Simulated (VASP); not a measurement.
# MgZn3O4 (Cmmm) in VASP: further runs

Runs on MgZn3O4. Level: PBE. Tasks: single point, relaxation of cell and atoms.

Everything below comes from runs of VASP 6.6.1. Logs are shortened: lines on timing, memory, paths and dates and some standing lists are left out, and cuts for length are marked.

### Step 1. The cell of the first run

The structure is orthorhombic, space group Cmmm (No. 65). Conventional cell: a = 6.092 Å, b = 8.620 Å, c = 3.054 Å, α = 90.00°, β = 90.00°, γ = 90.00°. Within 2.8 Å of Mg (site symmetry mmm) lie 6 O at 2.14 Å. Within 2.9 Å of Zn (site symmetry 2/m) lie 6 O at 2.16 Å. Zn (site symmetry mmm) has 6 O at 2.17 to 2.18 Å within 2.9 Å. Within 2.8 Å of O (site symmetry 2mm) lie 2 Mg at 2.14 Å and 4 Zn at 2.16 to 2.18 Å. O (site symmetry m2m) has 1 Mg at 2.14 Å and 5 Zn at 2.16 to 2.17 Å within 2.8 Å.

### Step 2. Single point, PBE

Contents of INCAR:

```
SYSTEM = MgZn3O4
  PREC = Accurate
  ENCUT = 600
  EDIFF = 1E-6
  ISMEAR = 0
  SIGMA = 0.02
  LREAL = .FALSE.
  LASPH = .TRUE.
  NELM = 120
  ALGO = Normal
  ISIF = 2
  LWAVE = .FALSE.
  LCHARG = .FALSE.
  GGA = PE
  NBANDS = 41
  GGA_COMPAT = .FALSE.
```

Contents of KPOINTS:

```
regular mesh
0
G
  6 6 10
  0 0 0
```

Contents of POSCAR:

```
MgZn3O4
1.0
    3.0460878681     -4.3099421062      0.0000000000
    3.0460878681      4.3099421062      0.0000000000
    0.0000000000      0.0000000000      3.0540273234
Mg Zn O
1 3 4
Direct
    0.5000000000      0.5000000000      0.5000000000
    0.0000000000      0.5000000000      0.0000000000
    0.0000000000      0.0000000000      0.5000000000
    0.5000000000      0.0000000000      0.0000000000
    0.7450283858      0.7450283858      0.0000000000
    0.7479953677      0.2520046323      0.5000000000
    0.2520046323      0.7479953677      0.5000000000
    0.2549716142      0.2549716142      0.0000000000
```

Potentials or basis: VASP PAW PBE potentials, release 64 (Mg, Zn, O).

Command:

```bash
$ cat potpaw_PBE.64/Mg/POTCAR potpaw_PBE.64/Zn/POTCAR potpaw_PBE.64/O/POTCAR > POTCAR
$ mpirun -np 1 vasp_std > vasp.out
```

OUTCAR:

```text
SYSTEM = MgZn3O4
   PREC = Accurate
   ENCUT = 600
   EDIFF = 1E-6
   ISMEAR = 0
   LREAL = .FALSE.
   LASPH = .TRUE.
   NELM = 120
   ISIF = 2
   GGA = PE

 ion  position               nearest neighbor table
   1  0.500  0.500  0.500-   5 2.14   8 2.14   5 2.14   8 2.14   7 2.14   6 2.14   3 3.05   3 3.05
                             4 3.05   2 3.05   4 3.05   4 3.05   4 3.05   2 3.05   2 3.05   2 3.05
   2  0.000  0.500  0.000-   5 2.16   8 2.16   7 2.16   6 2.16   6 2.16   7 2.16   4 3.05   4 3.05
                             1 3.05   1 3.05   1 3.05   1 3.05
   3  0.000  0.000  0.500-   6 2.17   7 2.17   5 2.18   8 2.18   5 2.18   8 2.18   1 3.05   1 3.05

   4  0.500  0.000  0.000-   5 2.16   8 2.16   7 2.16   6 2.16   6 2.16   7 2.16   2 3.05   2 3.05
                             1 3.05   1 3.05   1 3.05   1 3.05
   5  0.745  0.745  0.000-   1 2.14   1 2.14   4 2.16   2 2.16   3 2.18   3 2.18
   6  0.748  0.252  0.500-   1 2.14   2 2.16   4 2.16   2 2.16   4 2.16   3 2.17
   7  0.252  0.748  0.500-   1 2.14   2 2.16   4 2.16   2 2.16   4 2.16   3 2.17
   8  0.255  0.255  0.000-   1 2.14   1 2.14   4 2.16   2 2.16   3 2.18   3 2.18

  LATTYP: Found a base centered orthorhombic cell.
 ALAT       =     6.0921757362
 B/A-ratio  =     1.4149106306
 C/A-ratio  =     0.5013032216

  Lattice vectors:

 A1 = (   3.0460878681,  -4.3099421062,   0.0000000000)
 A2 = (   3.0460878681,   4.3099421062,   0.0000000000)
 A3 = (   0.0000000000,   0.0000000000,   3.0540273234)

Analysis of symmetry for initial positions (statically):
=====================================================================
 Subroutine PRICEL returns:
 Original cell was already a primitive cell.

 Routine SETGRP: Setting up the symmetry group for a
 base centered orthorhombic supercell.

 Subroutine GETGRP returns: Found  8 space group operations
 (whereof  8 operations were pure point group operations)
 out of a pool of  8 trial point group operations.

The static configuration has the point symmetry D_2h.

Analysis of symmetry for dynamics (positions and initial velocities):
=====================================================================
 Subroutine PRICEL returns:
 Original cell was already a primitive cell.

 Routine SETGRP: Setting up the symmetry group for a
 base centered orthorhombic supercell.

 Subroutine GETGRP returns: Found  8 space group operations
 (whereof  8 operations were pure point group operations)
 out of a pool of  8 trial point group operations.

The dynamic configuration has the point symmetry D_2h.

 Subroutine INISYM returns: Found  8 space group operations
 (whereof  8 operations are pure point group operations),
 and found     1 'primitive' translations

----------------------------------------------------------------------------------------

                                     Primitive cell

  volume of cell :      80.1894

  direct lattice vectors                    reciprocal lattice vectors
     3.046087868 -4.309942106  0.000000000     0.164144969 -0.116010839  0.000000000
     3.046087868  4.309942106  0.000000000     0.164144969  0.116010839  0.000000000
     0.000000000  0.000000000  3.054027323     0.000000000  0.000000000  0.327436494

  length of vectors
     5.277712787  5.277712787  3.054027323     0.201002701  0.201002701  0.327436494

  position of ions in fractional coordinates (direct lattice)
     0.500000000  0.500000000  0.500000000
     0.000000000  0.500000000  0.000000000
     0.000000000  0.000000000  0.500000000
     0.500000000  0.000000000  0.000000000
     0.745028386  0.745028386  0.000000000
     0.747995368  0.252004632  0.500000000
     0.252004632  0.747995368  0.500000000
     0.254971614  0.254971614  0.000000000

  ion indices of the primitive-cell ions
   primitive index   ion index
                 1           1
                 2           2
                 3           3
                 4           4
                 5           5
                 6           6
                 7           7
                 8           8

----------------------------------------------------------------------------------------

 KPOINTS: regular mesh

Automatic generation of k-mesh.
 Grid dimensions read from file:
 generate k-points for:    6    6   10

 Generating k-lattice:

  Cartesian coordinates                     Fractional coordinates (reciprocal lattice)
     0.027357495 -0.019335140  0.000000000     0.166666667  0.000000000  0.000000000
     0.027357495  0.019335140  0.000000000     0.000000000  0.166666667  0.000000000
     0.000000000  0.000000000  0.032743649     0.000000000  0.000000000  0.100000000

  Length of vectors
     0.033500450  0.033500450  0.032743649

  Shift w.r.t. Gamma in fractional coordinates (k-lattice)
     0.000000000  0.000000000  0.000000000

 Subroutine IBZKPT returns following result:
 ===========================================

 Found     78 irreducible k-points:

 Following reciprocal coordinates:
            Coordinates               Weight
  0.000000  0.000000  0.000000      1.000000
  0.166667  0.000000  0.000000      4.000000
  0.333333  0.000000  0.000000      4.000000
  0.500000  0.000000  0.000000      2.000000
  0.166667  0.166667  0.000000      2.000000
  0.333333  0.166667  0.000000      4.000000
[... 16 lines left out ...]
  0.333333  0.333333  0.100000      4.000000
  0.500000  0.333333  0.100000      8.000000
 [... further k-points ...]
   k-points           NKPTS =     78   k-points in BZ     NKDIM =     78   number of bands    NBANDS=     41
   number of dos      NEDOS =    301   number of ions     NIONS =      8
   total plane-waves  NPLWV =  42336
   dimension x,y,z NGX =    42 NGY =   42 NGZ =   24
   dimension x,y,z NGXF=    84 NGYF=   84 NGZF=   48
   ions per type =               1   3   4
   NGX,Y,Z   is equivalent  to a cutoff of  13.23, 13.23, 13.06 a.u.
   NGXF,Y,Z  is equivalent  to a cutoff of  26.46, 26.46, 26.13 a.u.
 SYSTEM =  MgZn3O4
   PREC   = accura    normal or accurate (medium, high low for compatibility)
   ISTART =      0    job   : 0-new  1-cont  2-samecut
   ICHARG =      2    charge: 1-file 2-atom 10-const
   ISPIN  =      1    spin polarized calculation?
   LNONCOLLINEAR =      F non collinear calculations
   LSORBIT =      F    spin-orbit coupling
   LASPH  =      T    aspherical Exc in radial PAW
   ENCUT  =  600.0 eV  44.10 Ry    6.64 a.u.  10.54 10.54  6.10*2*pi/ulx,y,z
   NELM   =    120;   NELMIN=  2; NELMDL= -5     # of ELM steps
   EDIFF  = 0.1E-05   stopping-criterion for ELM
   LREAL  =      F    real-space projection
   EDIFFG = 0.1E-04   stopping-criterion for IOM
   NSW    =      0    number of steps for IOM
   IBRION =     -1    ionic relax: 0-MD 1-quasi-New 2-CG
   NFREE  =      0    steps in history (QN), initial steepest desc. (CG)
   ISIF   =      2    stress and relaxation
   ISYM   =      2    0-nonsym 1-usesym 2-fastsym
   POTIM  = 0.5000    time-step for ionic-motion
   TEBEG  =    0.0;   TEEND  =   0.0 temperature during run
   PSTRESS=    0.0 pullay stress
   NELECT =      62.0000    total number of electrons
   NUPDOWN=      -1.0000    fix difference up-down
   EMIN   =  10.00;   EMAX   =-10.00  energy-range for DOS
   EFERMI =   0.00;   METHOD = LEGACY
   ISMEAR =     0;   SIGMA  =   0.02  broadening in eV -4-tet -1-fermi 0-gaus
   EFERMI_NEDOS =   21; number of points for ismear=-14 and -15
   IALGO  =     38    algorithm
   IMIX   =      4    mixing-type and parameters
     AMIX     =   0.40;   BMIX     =  1.00
     AMIX_MAG =   1.60;   BMIX_MAG =  1.00
  volume/ion in A,a.u.               =      10.02        67.64
  Fermi-wavevector in a.u.,A,eV,Ry     =   1.502565  2.839435 30.717876  2.257700
  Thomas-Fermi vector in A             =   2.613789
   LORBIT       =      0    0 simple, 1 ext, 2 COOP (PROOUT), +10 PAW based schemes
   GGA     = PE    functional components
   LHFCALC =     F    Hartree Fock is set to
   AEXX    =    0.0000 exact exchange contribution
   IVDW    =     0    specifies the selected vdW correction
   LEPSILON=     F    determine dielectric tensor
   LRPA    =     F    only Hartree local field effects (RPA)
 non-spin polarized calculation
 Gauss-broadening in eV      SIGMA  =   0.02
  energy-cutoff  :      600.00
  volume of cell :       80.19
 maximum number of plane-waves:      2708
   NGX = 21   NGY = 21   NGZ = 13

 number of electron      62.0000012 magnetization

 Free energy of the ion-electron system (eV)
  ---------------------------------------------------
  ext. energy  EPLUGINS =         0.00000000
  ---------------------------------------------------
  free energy    TOTEN  =       -37.83661028 eV

  energy without entropy =      -37.83661028  energy(sigma->0) =      -37.83661028

 E-fermi :   2.9629     XC(G=0): -11.8113

 val. band max:        2.7970554338   @ k =   0.0000   0.0000   0.0000
 cond. band min:       3.9604646511   @ k =   0.0000   0.0000   0.0000
 fundamental gap:      1.1634092173
 Fermi energy:         2.9628944659

 k-point     1 :       0.0000    0.0000    0.0000
  band No.  band energies     occupation
      1     -15.4775      2.00000
      2     -14.2571      2.00000
      3     -14.1769      2.00000
      4     -14.0734      2.00000
      5      -4.1988      2.00000
      6      -3.9619      2.00000
[... 33 lines left out ...]
     40      15.3963      0.00000
     41      15.7258      0.00000

 k-point     2 :       0.1667    0.0000    0.0000
  band No.  band energies     occupation
      1     -15.4056      2.00000
      2     -14.3317      2.00000
      3     -14.1958      2.00000
      4     -14.0838      2.00000
      5      -4.0317      2.00000
      6      -3.8019      2.00000
[... 33 lines left out ...]
     40      15.3442      0.00000
     41      15.6061      0.00000

 k-point     3 :       0.3333    0.0000    0.0000
  band No.  band energies     occupation
      1     -15.2021      2.00000
      2     -14.5820      2.00000
      3     -14.1854      2.00000
      4     -14.1100      2.00000
      5      -3.6518      2.00000
      6      -3.3264      2.00000
[... 33 lines left out ...]
     40      14.5505      0.00000
     41      15.8402      0.00000

 k-point     4 :       0.5000    0.0000    0.0000
  band No.  band energies     occupation
      1     -14.9052      2.00000
      2     -14.9047      2.00000
      3     -14.1690      2.00000
      4     -14.1313      2.00000
      5      -3.3488      2.00000
      6      -2.9680      2.00000
[... 825 lines left out ...]
     40      14.5739      0.00000
     41      15.1307      0.00000

 k-point    23 :       0.3333    0.3333    0.1000
  band No.  band energies     occupation
      1     -14.7735      2.00000
      2     -14.6589      2.00000
      3     -14.5301      2.00000
      4     -14.0421      2.00000
      5      -3.2003      2.00000
      6      -3.1676      2.00000
[... 33 lines left out ...]
     40      14.1145      0.00000
     41      14.3540      0.00000

 k-point    24 :       0.5000    0.3333    0.1000
  band No.  band energies     occupation
      1     -14.8695      2.00000
      2     -14.5144      2.00000
      3     -14.4918      2.00000
      4     -14.1281      2.00000
      5      -3.4569      2.00000
      6      -3.1424      2.00000
[... 33 lines left out ...]
     40      14.2033      0.00000
     41      14.3322      0.00000

 [... further k-points ...]

------------------------ aborting loop because EDIFF is reached ----------------------------------------

  FORCE on cell =-STRESS in cart. coord.  units (eV):
  Direction    XX          YY          ZZ          XY          YZ          ZX
  --------------------------------------------------------------------------------------
  -------------------------------------------------------------------------------------
  Total        0.1278897      0.0994537      0.1017366      0.0000000      0.0000000      0.0000000
  in kB        2.5552255      1.9870772      2.0326903      0.0000000      0.0000000      0.0000000
  external PRESSURE =       2.1916643 kB  Pullay stress =       0.0000000 kB

 VOLUME and BASIS-vectors are now :
 -----------------------------------------------------------------------------
  energy-cutoff  :      600.00
  volume of cell :       80.19
      direct lattice vectors                 reciprocal lattice vectors
     3.046087868 -4.309942106  0.000000000     0.164144969 -0.116010839  0.000000000
     3.046087868  4.309942106  0.000000000     0.164144969  0.116010839  0.000000000
     0.000000000  0.000000000  3.054027323     0.000000000  0.000000000  0.327436494

 POSITION                                       TOTAL-FORCE (eV/Angst)
 -----------------------------------------------------------------------------------
      3.04609      0.00000      1.52701        -0.000000      0.000000      0.000000
      1.52304      2.15497      0.00000         0.000000      0.000000      0.000000
      0.00000      0.00000      1.52701         0.000000      0.000000      0.000000
      1.52304     -2.15497      0.00000        -0.000000     -0.000000      0.000000
      4.53884      0.00000      0.00000        -0.059869      0.000000      0.000000
      3.04609     -2.13769      1.52701         0.000000      0.038575      0.000000
      3.04609      2.13769      1.52701         0.000000     -0.038575      0.000000
      1.55333      0.00000      0.00000         0.059869      0.000000      0.000000
 -----------------------------------------------------------------------------------
    total drift:                                0.000000      0.000000     -0.000000

  FREE ENERGIE OF THE ION-ELECTRON SYSTEM (eV)
  ---------------------------------------------------
  free  energy   TOTEN  =       -37.8366102797 eV

  energy  without entropy=      -37.8366102797  energy(sigma->0) =      -37.83661028
```

It took 6.6 min on 1 thread of Oxide Virtual Turin-like, shared host; peak memory 0.35 GiB.

What came out:

```yaml
Free_energy: -37.8366 eV
Pressure: 0.2 GPa
Largest_force: 0.060 eV/Å
Band_gap_on_the_k_mesh: 1.16 eV
```

Forces in eV/Å, atoms in the order of the input:
```
Mg   0.000  0.000  0.000
Zn   0.000  0.000  0.000
Zn   0.000  0.000  0.000
Zn   0.000  0.000  0.000
O   -0.060  0.000  0.000
O    0.000  0.039  0.000
O    0.000 -0.039  0.000
O    0.060  0.000  0.000
```

Levels at points of the mesh, in eV from the valence-band top:
```csv
k point,band 27,band 28,band 29,band 30,band 31,band 32,band 33,band 34,band 35,band 36
"(0.00, 0.00, 0.00)",-1.20,-0.74,-0.72,-0.07,0.00,1.16,4.91,5.50,5.72,8.87
"(0.50, 0.00, 0.00)",-1.19,-0.86,-0.84,-0.56,-0.55,3.98,4.17,6.27,7.33,9.34
"(0.50, 0.50, 0.00)",-1.82,-1.60,-1.58,-0.88,-0.13,4.76,4.93,6.75,7.15,9.64
"(0.00, 0.00, 0.50)",-2.25,-2.10,-2.06,-0.77,-0.12,6.28,6.68,6.71,8.00,9.40
"(0.50, 0.00, 0.50)",-1.77,-1.66,-1.28,-1.20,-1.13,6.09,6.22,6.32,7.83,8.64
"(0.50, 0.50, 0.50)",-2.50,-0.73,-0.61,-0.07,0.00,4.05,5.51,5.53,5.69,8.85
```

(Part 1 of 2 ends here.)
